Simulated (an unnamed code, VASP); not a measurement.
## TaCuTe2 in VASP and in the unnamed code

```
Ta Cu Te
1.0
     3.65755    0.00000    0.00000
    -1.82878    3.16753    0.00000
     0.00000    0.00000   14.91775
Ta Cu Te
2 2 4
Direct
  0.66667 0.33333 0.12883
  0.33333 0.66667 0.62883
  0.66667 0.33333 0.37048
  0.33333 0.66667 0.87048
  0.00000 0.00000 0.99975
  0.33333 0.66667 0.25443
  0.00000 0.00000 0.49975
  0.66667 0.33333 0.75443
```

Alike in both runs: functional PBE; k mesh 12 × 12 × 4; occupations gaussian, width 0.01 eV; no spin polarisation.

The unnamed code relaxed the structure, and its values are those at the end. VASP's run is a single point on that final structure, the one shown.

```csv
,VASP,unnamed code
version,VASP 6.6.1,unnamed code
potentials or method,"VASP PAW PBE potentials, release 64 (Ta_pv, Cu, Te)","scalar-relativistic, plane waves, PAW"
plane-wave cutoff (eV),600,420
valence electrons in the cell,68,128
```

|  | VASP | unnamed code | unnamed code less VASP |
| --- | --- | --- | --- |
| gap on the k mesh at the Fermi level (eV) | none | none | - |
| pressure (GPa) | 0.1 | 0.0 | -0.05 |
| rms of the force components (eV/Å) | 0.005 | 0.003 | -0.0020 |

A gap of «none» marks a metal or a gap that the smearing closes. VASP's potentials hold 68 valence electrons a cell and the unnamed code's 128, so a difference there can come from the potentials and not from the codes.

Spin-orbit coupling is off throughout.

Time and hardware:

|  | VASP | unnamed code |
| --- | --- | --- |
| wall time | not given | 6.4 min |
| run on | 1 core | 1 thread |
| processor | Intel Xeon 8259CL | Arm Neoverse V2 |
| launch command | `mpirun -np 1 vasp_std > vasp.out` | `dft run input.yaml --threads 1 --pin off --max-ram 2560MiB --backend cpu --events-out ev --progress --plain --runs-dir out` |

Each run was timed once on a host shared with other jobs, which can slow it. The unnamed code's time covers its whole relaxation, of 4 steps. The unnamed code was a development build. These times show the scale of the cost.
